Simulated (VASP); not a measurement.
Here is a VASP 6.6.1 calculation.

Contents of INCAR:

```
PREC = Accurate ; ENCUT = 600
EDIFF = 1E-6 ; ISMEAR = -1
SIGMA = 0.1 ; LREAL = F
LASPH = T ; NELM = 120
ALGO = Normal ; ISIF = 2
LWAVE = F ; LCHARG = F
GGA = PE ; NBANDS = 36
GGA_COMPAT = F
```

File KPOINTS:

```
regular mesh
0
Gamma
  5 5 5
```

POSCAR

```
LuSi2Au2
1.0
    0.0000000000      4.2492040000      0.0000000000
    4.2492040000      0.0000000000      0.0000000000
    2.1246020000      2.1246020000     -4.9371720000
Au Lu Si
2 1 2
Direct
    0.7500000000      0.2500000000      0.5000000000
    0.2500000000      0.7500000000      0.5000000000
    0.0000000000      0.0000000000      0.0000000000
    0.3750000000      0.3750000000      0.2500000000
    0.6250000000      0.6250000000      0.7500000000
```

Potentials or basis: VASP PAW PBE potentials, release 64 (Au, Lu, Si).

Launch:

```sh
$ cat potpaw_PBE.64/Au/POTCAR potpaw_PBE.64/Lu/POTCAR potpaw_PBE.64/Si/POTCAR > POTCAR
$ mpirun -np 1 vasp_std > vasp.out
```

(1) Predict the largest force.

(2) Estimate the pressure.

Answers

(1) 2.322 eV/Å.

(2) 6.5 GPa.

Caveat: the stress differs along the axes, from 2 to 9 GPa; forces of over 1 eV/Å act on the atoms, so gaps and moduli don't describe the material at rest.

The PBE single point behind this (5 atoms in its input) took 67 s (wall time) on one MPI rank of Intel Xeon 8481C. The host was shared with other jobs.
